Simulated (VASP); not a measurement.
Set up this calculation in VASP 6.6.1, as the native input.

```
Task                   : single point
Functional             : PBE
Potentials or basis    : VASP PAW PBE potentials, release 64 (Er, H)
Cutoff                 : 600 eV
k mesh                 : 8 × 8 × 8
Occupations            : fermi-dirac, width 0.05 eV
Spin                   : collinear spin, ferromagnetic start
Starting moments       : [1.5, 0.0] μB
Fixed moment           : 1.5 μB
Dipole correction      : no
Further INCAR settings : ALGO = Normal; EDIFF = 1e-06; NBANDS = 22
```

The structure of ErH lies in POSCAR:

```
ErH
1.0
    0.0000000000      2.4358500000      2.4358500000
    2.4358500000      0.0000000000      2.4358500000
    2.4358500000      2.4358500000      0.0000000000
Er H
1 1
Direct
    0.0000000000      0.0000000000      0.0000000000
    0.5000000000      0.5000000000      0.5000000000
```

These files were run (other wordings do the same):

INCAR

```
SYSTEM = ErH
  ALGO = Normal
  EDIFF = 1E-6
  ENCUT = 600
  GGA = PE
  GGA_COMPAT = .FALSE.
  ISIF = 2
  ISMEAR = -1
  ISPIN = 2
  LASPH = .TRUE.
  LCHARG = .FALSE.
  LMAXMIX = 6
  LORBIT = 11
  LREAL = .FALSE.
  LWAVE = .FALSE.
  MAGMOM = 1.5 0
  NBANDS = 22
  NELM = 200
  NUPDOWN = 1.5
  PREC = Accurate
  SIGMA = 0.05
```

KPOINTS

```
k-points
0
G
  8 8 8
  0 0 0
```

Potentials or basis: VASP PAW PBE potentials, release 64 (Er, H).

Launch:

```sh
$ cat potpaw_PBE.64/Er/POTCAR potpaw_PBE.64/H/POTCAR > POTCAR
$ mpirun -np 1 vasp_std > vasp.out
```

Results of the run:

```json
{"Pressure": "3.1 GPa", "Net moment": "1.50 μB per cell", "Site moments": "Er +2.06; H +0.00 μB", "Valence electrons inside the program's atomic spheres": "Er 19.73; H 0.52"}
```

Caveat: the magnetic or orbital state may not be the lowest; the cell stands under pressure; the total moment is fixed, so each spin has its own Fermi level and the state may be an excited one.

Wall time 95 s on 1 thread of Intel(R) Xeon(R) Processor (Emerald Rapids), with other jobs on the host, peak memory 0.2 GiB.
